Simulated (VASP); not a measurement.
# InSb in VASP: notebook

Runs on InSb. Level: PBE+D3(BJ). Tasks: single point.

All numbers are computed with VASP 6.6.1; they aren't measurements. Logs are shortened: lines on timing, memory, paths and dates and some standing lists are left out, and cuts for length are marked.

## (1) The cell of the first run

The cell holds a slab with vacuum, 4 atoms: a = 4.645 Å, b = 4.645 Å, c = 19.049 Å, α = 90.00°, β = 90.00°, γ = 120.00°.

## (2) Single point, PBE+D3(BJ) (layers slid over each other)

INCAR

```
PREC = Accurate ; ENCUT = 400
EDIFF = 1E-6 ; ISMEAR = 0
SIGMA = 0.05 ; LREAL = F
LASPH = T ; NELM = 120
ALGO = Normal ; ISIF = 2
LWAVE = F ; LCHARG = F
LDIPOL = T ; IDIPOL = 3
DIPOL = 0.5 0.5 0.378 ; GGA = PE
IVDW = 12 ; NBANDS = 26
GGA_COMPAT = F ; NELMDL = -8
```

KPOINTS

```
regular mesh
0
Gamma
  6 6 1
```

POSCAR

```
InSb
1.0
    4.6453220953      0.0000000000      0.0000000000
   -2.3226610477      4.0229669433      0.0000000000
    0.0000000000      0.0000000000     19.0491157136
In Sb
2 2
Direct
    0.3333333333      0.6666666667      0.2768925307
    0.6666666667      1.3333333333      0.5196627425
    0.6666666667      0.3333333333      0.2362314381
    1.0000000000      1.0000000000      0.4790016499
```

Potentials or basis: VASP PAW PBE potentials, release 64 (In_d, Sb).

Launch:

```console
cat potpaw_PBE.64/In_d/POTCAR potpaw_PBE.64/Sb/POTCAR > POTCAR
mpirun -np 1 vasp_std > vasp.out
```

OUTCAR:

```text
PREC = Accurate
   ENCUT = 400
   EDIFF = 1E-6
   ISMEAR = 0
   LREAL = F
   LASPH = T
   NELM = 120
   ISIF = 2
   GGA = PE
   IVDW = 12
   NELMDL = -8
 IVDW          = 12

 ion  position               nearest neighbor table
   1  0.333  0.667  0.277-   3 2.79   3 2.79   3 2.79
   2  0.667  0.333  0.520-   4 2.79   4 2.79   4 2.79
   3  0.667  0.333  0.236-   1 2.79   1 2.79   1 2.79
   4  0.000  0.000  0.479-   2 2.79   2 2.79   2 2.79

  LATTYP: Found a hexagonal cell.
 ALAT       =     4.6453220953
 C/A-ratio  =     4.1007093422

  Lattice vectors:

 A1 = (   4.6453220953,   0.0000000000,   0.0000000000)
 A2 = (  -2.3226610477,   4.0229669433,   0.0000000000)
 A3 = (   0.0000000000,   0.0000000000,  19.0491157136)

Analysis of symmetry for initial positions (statically):
=====================================================================
 Subroutine PRICEL returns:
 Original cell was already a primitive cell.

 Routine SETGRP: Setting up the symmetry group for a
 hexagonal supercell.

 Subroutine GETGRP returns: Found  6 space group operations
 (whereof  6 operations were pure point group operations)
 out of a pool of 24 trial point group operations.

The static configuration has the point symmetry C_3v.

Analysis of symmetry for dynamics (positions and initial velocities):
=====================================================================
 Subroutine PRICEL returns:
 Original cell was already a primitive cell.

 Routine SETGRP: Setting up the symmetry group for a
 hexagonal supercell.

 Subroutine GETGRP returns: Found  6 space group operations
 (whereof  6 operations were pure point group operations)
 out of a pool of 24 trial point group operations.

The dynamic configuration has the point symmetry C_3v.

 Subroutine INISYM returns: Found  6 space group operations
 (whereof  6 operations are pure point group operations),
 and found     1 'primitive' translations

----------------------------------------------------------------------------------------

                                     Primitive cell

  volume of cell :     355.9894

  direct lattice vectors                    reciprocal lattice vectors
     4.645322095  0.000000000  0.000000000     0.215270326  0.124286380  0.000000000
    -2.322661048  4.022966943  0.000000000     0.000000000  0.248572761  0.000000000
     0.000000000  0.000000000 19.049115714     0.000000000  0.000000000  0.052495875

  length of vectors
     4.645322095  4.645322095 19.049115714     0.248572761  0.248572761  0.052495875

  position of ions in fractional coordinates (direct lattice)
     0.333333333  0.666666667  0.276892531
     0.666666667  0.333333333  0.519662743
     0.666666667  0.333333333  0.236231438
     0.000000000  0.000000000  0.479001650

  ion indices of the primitive-cell ions
   primitive index   ion index
                 1           1
                 2           2
                 3           3
                 4           4

----------------------------------------------------------------------------------------

 KPOINTS: regular mesh

Automatic generation of k-mesh.
 Grid dimensions read from file:
 generate k-points for:    6    6    1

 Generating k-lattice:

  Cartesian coordinates                     Fractional coordinates (reciprocal lattice)
     0.035878388  0.020714397  0.000000000     0.166666667  0.000000000  0.000000000
     0.000000000  0.041428793  0.000000000     0.000000000  0.166666667  0.000000000
     0.000000000  0.000000000  0.052495875     0.000000000  0.000000000  1.000000000

  Length of vectors
     0.041428793  0.041428793  0.052495875

  Shift w.r.t. Gamma in fractional coordinates (k-lattice)
     0.000000000  0.000000000  0.000000000

 Subroutine IBZKPT returns following result:
 ===========================================

 Found      7 irreducible k-points:

 Following reciprocal coordinates:
            Coordinates               Weight
  0.000000  0.000000  0.000000      1.000000
  0.166667 -0.000000  0.000000      6.000000
  0.333333 -0.000000  0.000000      6.000000
  0.500000 -0.000000  0.000000      3.000000
  0.166667  0.166667  0.000000      6.000000
  0.333333  0.166667  0.000000     12.000000
  0.333333  0.333333  0.000000      2.000000
   k-points           NKPTS =      7   k-points in BZ     NKDIM =      7   number of bands    NBANDS=     26
   number of dos      NEDOS =    301   number of ions     NIONS =      4
   total plane-waves  NPLWV = 113400
   dimension x,y,z NGX =    30 NGY =   30 NGZ =  126
   dimension x,y,z NGXF=    60 NGYF=   60 NGZF=  252
   ions per type =               2   2
   NGX,Y,Z   is equivalent  to a cutoff of  10.74, 10.74, 11.00 a.u.
   NGXF,Y,Z  is equivalent  to a cutoff of  21.47, 21.47, 21.99 a.u.
 SYSTEM =  unknown system
   PREC   = accura    normal or accurate (medium, high low for compatibility)
   ISTART =      0    job   : 0-new  1-cont  2-samecut
   ICHARG =      2    charge: 1-file 2-atom 10-const
   ISPIN  =      1    spin polarized calculation?
   LNONCOLLINEAR =      F non collinear calculations
   LSORBIT =      F    spin-orbit coupling
   LASPH  =      T    aspherical Exc in radial PAW
   ENCUT  =  400.0 eV  29.40 Ry    5.42 a.u.   7.58  7.58 31.06*2*pi/ulx,y,z
   NELM   =    120;   NELMIN=  2; NELMDL= -8     # of ELM steps
   EDIFF  = 0.1E-05   stopping-criterion for ELM
   LREAL  =      F    real-space projection
   EDIFFG = 0.1E-04   stopping-criterion for IOM
   NSW    =      0    number of steps for IOM
   IBRION =     -1    ionic relax: 0-MD 1-quasi-New 2-CG
   NFREE  =      0    steps in history (QN), initial steepest desc. (CG)
   ISIF   =      2    stress and relaxation
   ISYM   =      2    0-nonsym 1-usesym 2-fastsym
   POTIM  = 0.5000    time-step for ionic-motion
   TEBEG  =    0.0;   TEEND  =   0.0 temperature during run
   PSTRESS=    0.0 pullay stress
   NELECT =      36.0000    total number of electrons
   NUPDOWN=      -1.0000    fix difference up-down
   EMIN   =  10.00;   EMAX   =-10.00  energy-range for DOS
   EFERMI =   0.00;   METHOD = LEGACY
   ISMEAR =     0;   SIGMA  =   0.05  broadening in eV -4-tet -1-fermi 0-gaus
   EFERMI_NEDOS =   21; number of points for ismear=-14 and -15
   IALGO  =     38    algorithm
   IMIX   =      4    mixing-type and parameters
     AMIX     =   0.40;   BMIX     =  1.00
     AMIX_MAG =   1.60;   BMIX_MAG =  1.00
  volume/ion in A,a.u.               =      89.00       600.58
  Fermi-wavevector in a.u.,A,eV,Ry     =   0.762717  1.441326  7.915011  0.581737
  Thomas-Fermi vector in A             =   1.862240
   LORBIT       =      0    0 simple, 1 ext, 2 COOP (PROOUT), +10 PAW based schemes
   GGA     = PE    functional components
   LHFCALC =     F    Hartree Fock is set to
   AEXX    =    0.0000 exact exchange contribution
   IVDW    =    12    specifies the selected vdW correction
   LEPSILON=     F    determine dielectric tensor
   LRPA    =     F    only Hartree local field effects (RPA)
 non-spin polarized calculation
 Gauss-broadening in eV      SIGMA  =   0.05
  energy-cutoff  :      400.00
  volume of cell :      355.99
 maximum number of plane-waves:      6493
   NGX = 15   NGY = 15   NGZ = 63

 number of electron      36.0000027 magnetization

 dipolmoment           0.000000      0.000000     -0.121118 electrons x Angstroem

 Free energy of the ion-electron system (eV)
  ---------------------------------------------------
  ext. energy  EPLUGINS =         0.00000000
  ---------------------------------------------------
  free energy    TOTEN  =       -12.40845449 eV

  energy without entropy =      -12.40845372  energy(sigma->0) =      -12.40845411

 E-fermi :  -0.8032     XC(G=0):  -4.1733

 val. band max:       -0.9471478040   @ k =   0.0000   0.0000   0.0000
 cond. band min:      -0.6650175416   @ k =   0.0000   0.0000   0.0000
 fundamental gap:      0.2821302623
 Fermi energy:        -0.8031764150

 k-point     1 :       0.0000    0.0000    0.0000
  band No.  band energies     occupation
      1     -15.6660      2.00000
      2     -15.6024      2.00000
      3     -15.6024      2.00000
      4     -15.5271      2.00000
      5     -15.5271      2.00000
      6     -15.1706      2.00000
[... 18 lines left out ...]
     25       3.1968      0.00000
     26       3.1968      0.00000

 k-point     2 :       0.1667   -0.0000    0.0000
  band No.  band energies     occupation
      1     -15.6613      2.00000
      2     -15.6083      2.00000
      3     -15.6015      2.00000
      4     -15.5298      2.00000
      5     -15.5213      2.00000
      6     -15.1660      2.00000
[... 18 lines left out ...]
     25       3.3609      0.00000
     26       3.4793      0.00000

 k-point     3 :       0.3333   -0.0000    0.0000
  band No.  band energies     occupation
      1     -15.6541      2.00000
      2     -15.6181      2.00000
      3     -15.6005      2.00000
      4     -15.5351      2.00000
      5     -15.5087      2.00000
      6     -15.1590      2.00000
[... 18 lines left out ...]
     25       4.5019      0.00000
     26       4.5300      0.00000

 k-point     4 :       0.5000   -0.0000    0.0000
  band No.  band energies     occupation
      1     -15.6526      2.00000
      2     -15.6209      2.00000
      3     -15.6003      2.00000
      4     -15.5377      2.00000
      5     -15.5021      2.00000
      6     -15.1576      2.00000
[... 18 lines left out ...]
     25       4.7039      0.00000
     26       5.0645      0.00000

 k-point     5 :       0.1667    0.1667    0.0000
  band No.  band energies     occupation
      1     -15.6547      2.00000
      2     -15.6161      2.00000
      3     -15.6012      2.00000
      4     -15.5331      2.00000
      5     -15.5129      2.00000
      6     -15.1595      2.00000
[... 18 lines left out ...]
     25       3.6409      0.00000
     26       4.3217      0.00000

 k-point     6 :       0.3333    0.1667    0.0000
  band No.  band energies     occupation
      1     -15.6490      2.00000
      2     -15.6221      2.00000
      3     -15.6018      2.00000
      4     -15.5360      2.00000
      5     -15.5048      2.00000
      6     -15.1540      2.00000
[... 18 lines left out ...]
     25       4.3859      0.00000
     26       4.7972      0.00000

 k-point     7 :       0.3333    0.3333    0.0000
  band No.  band energies     occupation
      1     -15.6437      2.00000
      2     -15.6255      2.00000
      3     -15.6032      2.00000
      4     -15.5355      2.00000
      5     -15.5045      2.00000
      6     -15.1487      2.00000
[... 18 lines left out ...]
     25       4.5507      0.00000
     26       4.6150      0.00000

------------------------ aborting loop because EDIFF is reached ----------------------------------------

 vacuum level on the upper side and lower side of the slab       (xc-potential included)        -0.572         0.564

 Edisp (eV)   -0.77605

 E8    (eV) :    -0.3844

  FORCE on cell =-STRESS in cart. coord.  units (eV):
  Direction    XX          YY          ZZ          XY          YZ          ZX
  --------------------------------------------------------------------------------------
  -------------------------------------------------------------------------------------
  Total      -0.18326    -0.18326    -0.71223     0.00000     0.00000     0.00000
  in kB      -0.82480    -0.82480    -3.20547     0.00000     0.00000     0.00000
  external pressure =       -1.62 kB  Pullay stress =        0.00 kB

 VOLUME and BASIS-vectors are now :
 -----------------------------------------------------------------------------
  energy-cutoff  :      400.00
  volume of cell :      355.99
      direct lattice vectors                 reciprocal lattice vectors
     4.645322095  0.000000000  0.000000000     0.215270326  0.124286380  0.000000000
    -2.322661048  4.022966943  0.000000000     0.000000000  0.248572761  0.000000000
     0.000000000  0.000000000 19.049115714     0.000000000  0.000000000  0.052495875

 POSITION                                       TOTAL-FORCE (eV/Angst)
 -----------------------------------------------------------------------------------
     -0.00000      2.68198      5.27456        -0.000000     -0.000000      0.141838
      2.32266      1.34099      9.89912         0.000000     -0.000000     -0.014929
      2.32266      1.34099      4.50000         0.000000      0.000000      0.022718
      0.00000      0.00000      9.12456        -0.000000      0.000000     -0.149626
 -----------------------------------------------------------------------------------
    total drift:                                0.000001     -0.000000      0.001513

  FREE ENERGIE OF THE ION-ELECTRON SYSTEM (eV)
  ---------------------------------------------------
  free  energy   TOTEN  =       -13.1845027374 eV

  energy  without entropy=      -13.1845019659  energy(sigma->0) =      -13.18450235

 vacuum level on the upper side and lower side of the slab         2.980         4.151
```

It took 1.7 min on 1 thread of Intel Xeon 8481C, shared host; peak memory 0.34 GiB.

Results:

```
Free energy                : -13.1845 eV
Largest force              : 0.150 eV/Å
Band gap on the k mesh     : 0.28 eV
Dispersion energy per atom : -0.194 eV
```

Forces on the atoms (eV/Å):
```
In   0.000  0.000  0.142
In   0.000  0.000 -0.015
Sb   0.000  0.000  0.023
Sb   0.000  0.000 -0.150
```

Caveat: the cell differs from its parent crystal (layers slid over each other); semilocal functionals underestimate gaps, and a narrow one can read as zero; spin-orbit coupling is left out, which moves the levels of the heavy elements.

## (3) Single point, PBE+D3(BJ) (layers slid over each other)

INCAR

```
  PREC = Accurate
  ENCUT = 400
  EDIFF = 1E-6
  ISMEAR = 0
  SIGMA = 0.05
  LREAL = False
  LASPH = True
  NELM = 120
  ALGO = Normal
  ISIF = 2
  LWAVE = False
  LCHARG = True
  LDIPOL = True
  IDIPOL = 3
  DIPOL = 0.5 0.5 0.378
  GGA = PE
  IVDW = 12
  LELF = True
  LVHAR = True
  LVACPOTAV = True
  NBANDS = 26
  GGA_COMPAT = False
  NELMDL = -8
```

KPOINTS is that of step 2.

POSCAR

```
InSb
1.0
    4.6453220953      0.0000000000      0.0000000000
   -2.3226610477      4.0229669433      0.0000000000
    0.0000000000      0.0000000000     19.0491157136
In Sb
2 2
Direct
    0.3333333333      0.6666666667      0.2768925307
    0.3333333333      1.6666666667      0.5196627425
    0.6666666667      0.3333333333      0.2362314381
    0.6666666667      1.3333333333      0.4790016499
```

Potentials or basis: VASP PAW PBE potentials, release 64 (In_d, Sb).

Launch:

```console
cat potpaw_PBE.64/In_d/POTCAR potpaw_PBE.64/Sb/POTCAR > POTCAR
mpirun -np 1 vasp_std > vasp.out
```

Run time: 2 min. Hardware: 1 thread of Intel Xeon 8481C, shared host; peak memory 0.34 GiB.

Results (log left out):

| Item | Value |
| --- | --- |
| Free energy | -13.1120 eV |
| Largest force | 0.092 eV/Å |
| Band gap on the k mesh | 0.11 eV (least direct gap 0.26 eV) |
| Dispersion energy per atom | -0.194 eV |

Forces in eV/Å, atoms in the order of the input:
```
In   0.000  0.000  0.072
In   0.000  0.000  0.079
Sb   0.000  0.000 -0.059
Sb   0.000  0.000 -0.092
```

Levels at points of the mesh, in eV from the valence-band top:
```tsv
k point	band 14	band 15	band 16	band 17	band 18	band 19	band 20	band 21	band 22	band 23
(0.00, 0.00, 0.00)	-2.30	-0.66	-0.66	-0.16	-0.16	0.11	0.57	2.22	3.45	3.46
(0.50, 0.00, 0.00)	-5.14	-1.82	-1.40	-1.31	-0.48	0.46	1.13	1.77	2.24	4.68
```

Caveat: the cell differs from its parent crystal (layers slid over each other); semilocal functionals underestimate gaps, and a narrow one can read as zero; spin-orbit coupling is left out, which moves the levels of the heavy elements.
